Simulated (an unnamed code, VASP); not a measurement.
One calculation of SiSeS, two programs

```
Si S Se
1.0
     3.33467    0.00000    0.00000
    -1.66733    2.88791    0.00000
     0.00000    0.00000   29.57198
Si S Se
1 1 1
Cartesian
  0.0000 1.9253 9.0524
  1.6673 0.9626 10.4807
  1.6673 0.9626 7.4669
```

Alike in both runs: task single point; functional r2SCAN; k mesh 12 × 12 × 1; occupations fermi-dirac, width 0.02 eV; no spin polarisation.

```csv
,VASP,unnamed code
version,VASP 6.6.1,unnamed code
potentials or method,"VASP PAW PBE potentials, release 64 (Si, S, Se)","plane waves, PAW"
plane-wave cutoff (eV),520,500
valence electrons in the cell,16,26
```

```tsv
	VASP	unnamed code	unnamed code less VASP
rms of the force components (eV/Å)	0.012	0.001	-0.0105
```

VASP's potentials were made for PBE, not for r2SCAN. Atom by atom the forces differ by 0.013 eV/Å (rms over components). VASP's potentials hold 16 valence electrons a cell and the unnamed code's 26, so a difference there can come from the potentials and not from the codes.

Cost of the runs:

|  | VASP | unnamed code |
| --- | --- | --- |
| wall time | not given | 17 s |
| run on | 1 core | 2 threads |
| processor | Intel Xeon Platinum 8259CL (Skylake/Cascade Lake) | Arm Neoverse V1 |
| launch command | `mpirun -np 1 vasp_std > vasp.out` | `dft run input.yaml --threads 2 --pin off --max-ram 2764MiB --backend cpu --events-out ev --progress --plain --runs-dir out` |

Each run was timed once on a host shared with other jobs, which can slow it. A time includes anything else that the run computed. The unnamed code was a development build. These times show the scale of the cost.
